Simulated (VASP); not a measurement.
# HgP (F-43m) in VASP: notebook

HgP is run at these levels: PBEsol; tasks: single point.

Everything below comes from runs of VASP 6.6.1. Logs are shortened: lines on timing, memory, paths and dates and some standing lists are left out, and cuts for length are marked.

## 1. The cell of the first run

The structure is cubic, space group F-43m (No. 216). The conventional cell has a = 5.777 Å, b = 5.777 Å, c = 5.777 Å, α = 90.00°, β = 90.00°, γ = 90.00°. Hg (site symmetry -43m) has 4 P at 2.50 Å within 3.3 Å. P (site symmetry -43m) has 4 Hg at 2.50 Å within 3.3 Å.

## 2. Single point, PBEsol (24.09 Å³/atom)

Input file INCAR:

```
PREC = Accurate
ENCUT = 500
EDIFF = 1E-6
ISMEAR = 0
SIGMA = 0.05
LREAL = F
LASPH = T
NELM = 120
ALGO = Normal
ISIF = 2
LWAVE = F
LCHARG = F
GGA = PS
NBANDS = 16
GGA_COMPAT = F
```

Input file KPOINTS:

```
Automatic mesh
0
Gamma
  10 10 10
```

Input file POSCAR:

```
HgP
1.0
    0.0000000000      2.8882806949      2.8882806949
    2.8882806949      0.0000000000      2.8882806949
    2.8882806949      2.8882806949      0.0000000000
Hg P
1 1
Direct
    0.0000000000      0.0000000000      0.0000000000
    0.2500000000      0.2500000000      0.2500000000
```

Potentials or basis: VASP PAW PBE potentials, release 64 (Hg, P).

Started as:

```sh
$ cat potpaw_PBE.64/Hg/POTCAR potpaw_PBE.64/P/POTCAR > POTCAR
$ mpirun -np 1 vasp_std > vasp.out
```

OUTCAR:

```text
PREC = Accurate
   ENCUT = 500
   EDIFF = 1E-6
   ISMEAR = 0
   LREAL = F
   LASPH = T
   NELM = 120
   ISIF = 2
   GGA = PS

 ion  position               nearest neighbor table
   1  0.000  0.000  0.000-   2 2.50   2 2.50   2 2.50   2 2.50
   2  0.250  0.250  0.250-   1 2.50   1 2.50   1 2.50   1 2.50

  LATTYP: Found a face centered cubic cell.
 ALAT       =     5.7765613898

  Lattice vectors:

 A1 = (   0.0000000000,   2.8882806949,   2.8882806949)
 A2 = (   2.8882806949,   0.0000000000,   2.8882806949)
 A3 = (   2.8882806949,   2.8882806949,   0.0000000000)

Analysis of symmetry for initial positions (statically):
=====================================================================
 Subroutine PRICEL returns:
 Original cell was already a primitive cell.

 Routine SETGRP: Setting up the symmetry group for a
 face centered cubic supercell.

 Subroutine GETGRP returns: Found 24 space group operations
 (whereof 24 operations were pure point group operations)
 out of a pool of 48 trial point group operations.

The static configuration has the point symmetry T_d .

Analysis of symmetry for dynamics (positions and initial velocities):
=====================================================================
 Subroutine PRICEL returns:
 Original cell was already a primitive cell.

 Routine SETGRP: Setting up the symmetry group for a
 face centered cubic supercell.

 Subroutine GETGRP returns: Found 24 space group operations
 (whereof 24 operations were pure point group operations)
 out of a pool of 48 trial point group operations.

The dynamic configuration has the point symmetry T_d .

 Subroutine INISYM returns: Found 24 space group operations
 (whereof 24 operations are pure point group operations),
 and found     1 'primitive' translations

----------------------------------------------------------------------------------------

                                     Primitive cell

  volume of cell :      48.1890

  direct lattice vectors                    reciprocal lattice vectors
     0.000000000  2.888280695  2.888280695    -0.173113368  0.173113368  0.173113368
     2.888280695  0.000000000  2.888280695     0.173113368 -0.173113368  0.173113368
     2.888280695  2.888280695  0.000000000     0.173113368  0.173113368 -0.173113368

  length of vectors
     4.084645731  4.084645731  4.084645731     0.299841150  0.299841150  0.299841150

  position of ions in fractional coordinates (direct lattice)
     0.000000000  0.000000000  0.000000000
     0.250000000  0.250000000  0.250000000

[... 76 lines left out ...]
   EDIFF  = 0.1E-05   stopping-criterion for ELM
   LREAL  =      F    real-space projection
   EDIFFG = 0.1E-04   stopping-criterion for IOM
   NSW    =      0    number of steps for IOM
   IBRION =     -1    ionic relax: 0-MD 1-quasi-New 2-CG
   NFREE  =      0    steps in history (QN), initial steepest desc. (CG)
   ISIF   =      2    stress and relaxation
   ISYM   =      2    0-nonsym 1-usesym 2-fastsym
   POTIM  = 0.5000    time-step for ionic-motion
   TEBEG  =    0.0;   TEEND  =   0.0 temperature during run
   PSTRESS=    0.0 pullay stress
   NELECT =      17.0000    total number of electrons
   NUPDOWN=      -1.0000    fix difference up-down
   EMIN   =  10.00;   EMAX   =-10.00  energy-range for DOS
   EFERMI =   0.00;   METHOD = LEGACY
   ISMEAR =     0;   SIGMA  =   0.05  broadening in eV -4-tet -1-fermi 0-gaus
   EFERMI_NEDOS =   21; number of points for ismear=-14 and -15
   IALGO  =     38    algorithm
   IMIX   =      4    mixing-type and parameters
     AMIX     =   0.40;   BMIX     =  1.00
     AMIX_MAG =   1.60;   BMIX_MAG =  1.00
  volume/ion in A,a.u.               =      24.09       162.60
  Fermi-wavevector in a.u.,A,eV,Ry     =   1.156756  2.185952 18.205743  1.338084
  Thomas-Fermi vector in A             =   2.293373
   LORBIT       =      0    0 simple, 1 ext, 2 COOP (PROOUT), +10 PAW based schemes
   GGA     = PS    functional components
   LHFCALC =     F    Hartree Fock is set to
   AEXX    =    0.0000 exact exchange contribution
   IVDW    =     0    specifies the selected vdW correction
   LEPSILON=     F    determine dielectric tensor
   LRPA    =     F    only Hartree local field effects (RPA)
 non-spin polarized calculation
 Gauss-broadening in eV      SIGMA  =   0.05
  energy-cutoff  :      500.00
  volume of cell :       48.19
 maximum number of plane-waves:      1243
 NGX is ok and might be reduce to    30

 number of electron      16.9999998 magnetization

 Free energy of the ion-electron system (eV)
  ---------------------------------------------------
  ext. energy  EPLUGINS =         0.00000000
  ---------------------------------------------------
  free energy    TOTEN  =        -5.51528484 eV

  energy without entropy =       -5.51374353  energy(sigma->0) =       -5.51451419

 E-fermi :   2.5077     XC(G=0):  -9.8133

 val. band max:        2.4944325715   @ k =   0.4000   0.1000   0.0000
 cond. band min:       2.5881709041   @ k =  -0.2000   0.1000   0.0000
 fundamental gap:      0.0937383326
 Fermi energy:         2.5076776010

 k-point     1 :       0.0000    0.0000    0.0000
  band No.  band energies     occupation
      1      -9.0401      2.00000
      2      -4.9796      2.00000
      3      -4.9796      2.00000
      4      -4.9796      2.00000
      5      -4.1712      2.00000
      6      -4.1712      2.00000
[... 433 lines left out ...]
      3      -4.5538      2.00000
      4      -4.5448      2.00000
      5      -4.0371      2.00000
      6      -4.0100      2.00000
[... 8 lines left out ...]
     15      14.2075      0.00000
     16      17.1164      0.00000

 [... further k-points ...]

------------------------ aborting loop because EDIFF is reached ----------------------------------------

  FORCE on cell =-STRESS in cart. coord.  units (eV):
  Direction    XX          YY          ZZ          XY          YZ          ZX
  --------------------------------------------------------------------------------------
  -------------------------------------------------------------------------------------
  Total        0.1349136      0.1349136      0.1349136     -0.0000000      0.0000000     -0.0000000
  in kB        4.4855752      4.4855752      4.4855752     -0.0000000      0.0000000     -0.0000000
  external PRESSURE =       4.4855752 kB  Pullay stress =       0.0000000 kB

 VOLUME and BASIS-vectors are now :
 -----------------------------------------------------------------------------
  energy-cutoff  :      500.00
  volume of cell :       48.19
      direct lattice vectors                 reciprocal lattice vectors
     0.000000000  2.888280695  2.888280695    -0.173113368  0.173113368  0.173113368
     2.888280695  0.000000000  2.888280695     0.173113368 -0.173113368  0.173113368
     2.888280695  2.888280695  0.000000000     0.173113368  0.173113368 -0.173113368

 POSITION                                       TOTAL-FORCE (eV/Angst)
 -----------------------------------------------------------------------------------
      0.00000      0.00000      0.00000         0.000000      0.000000      0.000000
      1.44414      1.44414      1.44414        -0.000000     -0.000000     -0.000000
 -----------------------------------------------------------------------------------
    total drift:                                0.000000      0.000000      0.000000

  FREE ENERGIE OF THE ION-ELECTRON SYSTEM (eV)
  ---------------------------------------------------
  free  energy   TOTEN  =        -5.5152848432 eV

  energy  without entropy=       -5.5137435326  energy(sigma->0) =       -5.51451419
```

OSZICAR:

```text
N       E                     dE             d eps       ncg     rms          rms(c)
DAV:   1     0.923046965920E+02    0.92305E+02   -0.74927E+03  1536   0.892E+02
DAV:   2    -0.324589121961E+01   -0.95551E+02   -0.88085E+02  1792   0.224E+02
DAV:   3    -0.597848245938E+01   -0.27326E+01   -0.27239E+01  1896   0.385E+01
DAV:   4    -0.599120197070E+01   -0.12720E-01   -0.12718E-01  1792   0.275E+00
DAV:   5    -0.599132459394E+01   -0.12262E-03   -0.12262E-03  1952   0.267E-01    0.871E+00
DAV:   6    -0.553122706757E+01    0.46010E+00   -0.10431E+00  1904   0.143E+01    0.707E+00
DAV:   7    -0.552261800014E+01    0.86091E-02   -0.13129E-01  1664   0.254E+00    0.347E+00
DAV:   8    -0.551566836050E+01    0.69496E-02   -0.72457E-03  1936   0.970E-01    0.310E-01
DAV:   9    -0.551527255824E+01    0.39580E-03   -0.85129E-04  1848   0.395E-01    0.660E-02
DAV:  10    -0.551528217307E+01   -0.96148E-05   -0.88433E-05  1680   0.719E-02    0.554E-02
DAV:  11    -0.551528555742E+01   -0.33843E-05   -0.19207E-05  1888   0.449E-02    0.113E-02
DAV:  12    -0.551528484320E+01    0.71422E-06   -0.29601E-06  1768   0.178E-02
   1 F= -.55152848E+01 E0= -.55145142E+01  d E =-.154131E-02
```

It took 22 s on 1 thread of Intel Xeon 8481C, shared host; peak memory 0.19 GiB.

Results:

```
Free energy            : -5.5153 eV
Pressure               : 0.4 GPa
Band gap on the k mesh : zero (an odd number of electrons rules out a gap without spin polarisation)
```

Caveat: the PAW data sets were made with another functional, which shifts forces and pressure a little; spin-orbit coupling is left out, which moves the levels of the heavy elements; an odd number of electrons without spin polarisation forces a metal; a magnetic or distorted state may lie lower.

## 3. Single point, PBEsol (19.21 Å³/atom)

This run uses another cell than the first one, of 19.21 Å³/atom.

Input file INCAR:

```
  PREC = Accurate
  ENCUT = 500
  EDIFF = 1E-6
  ISMEAR = 0
  SIGMA = 0.05
  LREAL = False
  LASPH = True
  NELM = 120
  ALGO = Normal
  ISIF = 2
  LWAVE = False
  LCHARG = True
  GGA = PS
  LELF = True
  LVHAR = True
  NBANDS = 16
  GGA_COMPAT = False
```

KPOINTS is that of step 2.

Input file POSCAR:

```
HgP
1.0
    0.0000000000      2.6781036558      2.6781036558
    2.6781036558      0.0000000000      2.6781036558
    2.6781036558      2.6781036558      0.0000000000
Hg P
1 1
Direct
    0.0000000000      0.0000000000      0.0000000000
    0.2500000000      0.2500000000      0.2500000000
```

Potentials or basis: VASP PAW PBE potentials, release 64 (Hg, P).

Started as:

```sh
$ cat potpaw_PBE.64/Hg/POTCAR potpaw_PBE.64/P/POTCAR > POTCAR
$ mpirun -np 1 vasp_std > vasp.out
```

Wall time 25 s (1 thread of Intel Xeon 8481C, shared host); peak memory 0.17 GiB.

Results (log left out):

```
Free energy            : -4.8126 eV
Pressure               : 27.8 GPa
Band gap on the k mesh : zero (an odd number of electrons rules out a gap without spin polarisation)
```

Levels at points of the mesh, in eV from the Fermi level:
| k point | band 6 | band 7 | band 8 | band 9 | band 10 | band 11 | band 12 | band 13 |
| --- | --- | --- | --- | --- | --- | --- | --- | --- |
| (0.00, 0.00, 0.00) | -7.75 | 2.36 | 2.36 | 2.36 | 2.60 | 5.61 | 5.61 | 5.61 |
| (0.50, 0.00, 0.00) | -6.89 | -6.63 | 0.29 | 0.29 | 3.15 | 6.86 | 6.86 | 8.89 |
| (0.50, 0.50, 0.00) | -6.46 | -5.80 | -2.15 | -2.15 | 3.74 | 3.86 | 11.51 | 11.62 |

Caveat: the cell stands under pressure; the PAW data sets were made with another functional, which shifts forces and pressure a little; spin-orbit coupling is left out, which moves the levels of the heavy elements; an odd number of electrons without spin polarisation forces a metal; a magnetic or distorted state may lie lower.

The gap in the log of VASP goes by the Fermi energy; the results here count the filled bands.